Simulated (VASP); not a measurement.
Wanted: the native input for a VASP 6.6.1 run.

| Quantity | Value |
| --- | --- |
| Task | single point |
| Functional | PBE |
| Dispersion | D3(BJ) |
| Potentials or basis | VASP PAW PBE potentials, release 64 (C, H) |
| Cutoff | 520 eV |
| k mesh | 1 × 1 × 1 |
| Occupations | gaussian, width 0.01 eV |
| Spin | no spin polarisation |
| Dipole correction | no |
| Further INCAR settings | ALGO = Normal; EDIFF = 1e-06; NBANDS = 15; NELMDL = -8 |

The structure of C2H4 lies in POSCAR:

```
H2C
1.0
   12.0000000000      0.0000000000      0.0000000000
    0.0000000000     12.5000000000      0.0000000000
    0.0000000000      0.0000000000     13.0000000000
C H
2 4
Direct
    0.5000000000      0.5000000000      0.5512393249
    0.5000000000      0.5000000000      0.4487606751
    0.5000000000      0.5742480162      0.5953335202
    0.5000000000      0.4257519838      0.5953335202
    0.5000000000      0.5742480162      0.4046664798
    0.5000000000      0.4257519838      0.4046664798
```

One way to write it, as run:

INCAR

```
PREC = Accurate ; ENCUT = 520
EDIFF = 1E-6 ; ISMEAR = 0
SIGMA = 0.01 ; LREAL = F
LASPH = T ; NELM = 120
ALGO = Normal ; ISIF = 2
LWAVE = F ; LCHARG = F
GGA = PE ; IVDW = 12
NBANDS = 15 ; GGA_COMPAT = F
NELMDL = -8
```

KPOINTS

```
regular mesh
0
Gamma
  1 1 1
```

Potentials or basis: VASP PAW PBE potentials, release 64 (C, H).

Command:

```console
$ cat potpaw_PBE.64/C/POTCAR potpaw_PBE.64/H/POTCAR > POTCAR
$ mpirun -np 1 vasp_gam > vasp.out
```

Results of the run:

| Property | Result |
| --- | --- |
| Largest force | 0.030 eV/Å |
| Gap between the frontier levels | 5.68 eV |
| Dispersion energy per atom | -0.011 eV |

Run time: 77 s on 1 thread of Intel(R) Xeon(R) 6975P-C (Granite Rapids), with other jobs on the host, peak memory 1.3 GiB.
